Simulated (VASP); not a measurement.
Wanted: the native input for a VASP 6.6.1 run.

- Task: single point
- Functional: PBE
- Potentials or basis: VASP PAW PBE potentials, release 64 (Pb_d)
- Cutoff: 400 eV
- k mesh: 8 × 8 × 8
- Occupations: gaussian, width 0.1 eV
- Spin: no spin polarisation
- Dipole correction: no
- Further INCAR settings: ALGO = Normal; EDIFF = 1e-06; NBANDS = 28

The structure of Pb lies in POSCAR:

```
Pb
1.0
    5.1237790800      0.0000000000      0.0000000000
    0.0000000000      5.1237790800      0.0000000000
    0.0000000000      0.0000000000      5.1237790800
Pb
3
Direct
    0.0000000000      0.5000000000      0.5000000000
    0.5000000000      0.0000000000      0.5000000000
    0.5000000000      0.5000000000      0.0000000000
```

One way to write it, as run:

INCAR

```
PREC = Accurate
ENCUT = 400
EDIFF = 1E-6
ISMEAR = 0
SIGMA = 0.1
LREAL = False
LASPH = True
NELM = 120
ALGO = Normal
ISIF = 2
LWAVE = False
LCHARG = False
GGA = PE
NBANDS = 28
GGA_COMPAT = False
```

KPOINTS

```
regular mesh
0
Gamma
  8 8 8
```

Potentials or basis: VASP PAW PBE potentials, release 64 (Pb_d).

Command:

```sh
$ cat potpaw_PBE.64/Pb_d/POTCAR > POTCAR
$ mpirun -np 1 vasp_std > vasp.out
```

It gave:

| Property | Result |
| --- | --- |
| Pressure | -4.4 GPa |
| Band gap on the k mesh | zero (bands 21 and 22 overlap by 2.67 eV) |

Caveat: spin-orbit coupling is left out, which moves the levels of the heavy elements.

Run time: 42 s on 1 thread of Intel(R) Xeon(R) Platinum 8259CL CPU @ 2.50GHz (Skylake/Cascade Lake), on a shared host, peak memory 0.23 GiB.
